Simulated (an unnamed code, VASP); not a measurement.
# One calculation of Si3Sb2, two programs

```
Si Sb
1.0
     3.94998    0.00000    0.00000
    -1.97499    3.42078    0.00000
     0.00000    0.00000    9.08816
Si Sb
3 2
Direct
  0.00000 0.00000 0.00000
  0.33333 0.66667 0.45950
  0.66667 0.33333 0.54050
  0.33333 0.66667 0.16802
  0.66667 0.33333 0.83198
```

Alike in both runs: functional PBE; k mesh 6 × 6 × 4; occupations gaussian, width 0.1 eV; no spin polarisation.

The unnamed code relaxed the structure, and its values are those at the end. VASP's run is a single point on that final structure, the one shown.

|  | VASP | unnamed code |
| --- | --- | --- |
| version | VASP 6.6.1 | unnamed code |
| potentials or method | VASP PAW PBE potentials, release 64 (Si, Sb) | scalar-relativistic, plane waves, PAW |
| plane-wave cutoff (eV) | 520 | 420 |
| valence electrons in the cell | 22 | 42 |

The unnamed code gave:

| Property | Result |
| --- | --- |
| gap on the k mesh at the Fermi level (eV) | none |
| pressure (GPa) | -0.1 |
| rms of the force components (eV/Å) | 0.002 |

What did VASP give for the same quantities?

gap on the k mesh at the Fermi level (eV): none; pressure (GPa): 0.0; rms of the force components (eV/Å): 0.011.

A gap of «none» marks a metal or a gap that the smearing closes. VASP's potentials hold 22 valence electrons a cell and the unnamed code's 42, so a difference there can come from the potentials and not from the codes.

Neither program's run includes spin-orbit coupling.

Time and hardware:

- unnamed code: 94 s of wall time on 1 thread of an Arm Neoverse V1, started by `dft run input.yaml --threads 1 --pin off --max-ram 2560MiB --backend cpu --events-out ev --progress --plain --runs-dir out`.

Each time is that of a single run on a host shared with other jobs, which can slow it. The unnamed code's time covers its whole relaxation, of 21 steps. The unnamed code was a development build. These times show the scale of the cost.
